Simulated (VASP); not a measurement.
# Li2O: single point with PBE

The system is Li2O.

```
Li O
1.0
     0.00000    2.25509    2.25509
     2.25509    0.00000    2.25509
     2.25509    2.25509    0.00000
Li O
2 1
Direct
  0.27300 0.22700 0.22700
  0.77300 0.72700 0.72700
  0.98005 0.01995 0.01995
```

This cell differs from its parent crystal: atoms displaced along a vibrational mode, the cell strained.

```yaml
Program: VASP 6.6.1
Task: single point
Functional: PBE
Potentials_or_basis: VASP PAW PBE potentials, release 64 (Li_sv, O)
Cutoff: 750 eV
k_mesh: 8 × 8 × 8
Occupations: gaussian, width 0.05 eV
Spin: no spin polarisation
```

- Pressure: 9.3 GPa
- Largest force: 1.275 eV/Å
- Band gap on the k mesh: 5.00 eV (least direct gap 5.71 eV)

Forces on the atoms (eV/Å):
```
Li   0.638  0.000  0.000
Li   0.638  0.000  0.000
O   -1.275  0.000  0.000
```

Stress tensor (GPa, compression positive):
```
 7.55  0.00  0.00
 0.00 10.15  0.00
 0.00  0.00 10.15
```

Levels at points of the mesh, in eV from the valence-band top:
```tsv
k point	band 2	band 3	band 4	band 5	band 6	band 7	band 8	band 9	band 10	band 11
(0.00, 0.00, 0.00)	-42.47	-15.60	-0.14	-0.14	0.00	5.71	12.37	12.51	12.51	19.64
(0.50, 0.00, 0.00)	-42.66	-15.39	-2.97	-0.61	-0.49	9.58	10.32	12.43	12.48	18.84
(0.50, 0.50, 0.00)	-42.59	-15.38	-1.68	-1.49	-1.47	5.00	13.13	14.38	15.38	17.66
(0.00, 0.50, 0.50)	-42.58	-15.30	-1.83	-1.61	-1.61	5.28	14.23	14.23	15.05	16.61
```

Run time: 11 s on 1 thread of Intel(R) Xeon(R) 6975P-C (Granite Rapids), on a shared host, peak memory 0.16 GiB.

Caveat: the cell differs from its parent crystal (atoms displaced along a vibrational mode, the cell strained); the cell stands under pressure; forces of over 1 eV/Å act on the atoms, so gaps and moduli don't describe the material at rest. A k mesh can miss the band edges.
